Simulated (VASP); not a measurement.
Here is a VASP 6.6.1 calculation.

The input INCAR:

```
SYSTEM = SnO2
  ALGO = Normal
  EDIFF = 1E-7
  EDIFFG = -0.01
  ENCUT = 600
  GGA = PS
  GGA_COMPAT = .FALSE.
  IBRION = 2
  ISIF = 3
  ISMEAR = 0
  LASPH = .TRUE.
  LCHARG = .FALSE.
  LREAL = .FALSE.
  LWAVE = .FALSE.
  NELM = 120
  NELMIN = 4
  NSW = 80
  PREC = Accurate
  SIGMA = 0.01
```

KPOINTS

```
k-points
0
G
  12 12 2
  0 0 0
```

File POSCAR:

```
SnO2
1.0
    3.2305760000      0.0000000000      0.0000000000
   -1.6152880000      2.7977610000      0.0000000000
    0.0000000000      0.0000000000     10.7905620000
Sn O
2 4
Direct
    0.0000000000      0.0000000000      0.5000000000
    0.0000000000      0.0000000000      0.0000000000
    0.6666666667      0.3333333333      0.4058620000
    0.6666666667      0.3333333333      0.0941380000
    0.3333333333      0.6666666667      0.5941380000
    0.3333333333      0.6666666667      0.9058620000
```

Potentials or basis: VASP PAW PBE potentials, release 64 (Sn_d, O).

Command:

```sh
$ cat potpaw_PBE.64/Sn_d/POTCAR potpaw_PBE.64/O/POTCAR > POTCAR
$ mpirun -np 1 vasp_std > vasp.out
```

Estimate the relaxed volume.

16.50 Å³/atom.

What does it give for the space group after relaxing (to 0.1 Å)?

P6_3/mmc (No. 194).

Predict the relaxed cell.

a = 3.195 Å, b = 3.195 Å, c = 11.195 Å, α = 90.00°, β = 90.00°, γ = 120.00°.

Estimate the band gap on the k mesh.

2.38 eV (least direct gap 2.86 eV).

Final structure:
```xyz
6
Lattice="3.1953 0.0000 0.0000 -1.5977 2.7672 0.0000 0.0000 0.0000 11.1951" Properties=species:S:1:pos:R:3 pbc="T T T"
Sn    0.0000    0.0000    5.5975
Sn    0.0000    0.0000    0.0000
O     1.5977    0.9224    4.5899
O     1.5977    0.9224    1.0076
O     0.0000    1.8448    6.6052
O     0.0000    1.8448   10.1874
```

Caveat: the PAW data sets were made with another functional, which shifts forces and pressure a little; spin-orbit coupling is left out, which moves the levels of the heavy elements. A k mesh can miss the band edges.

The PBEsol cell relaxation behind this (6 atoms in its input) took 27 min of wall time on one MPI rank of virtual AMD Turin. The host was shared, so the time is rough.
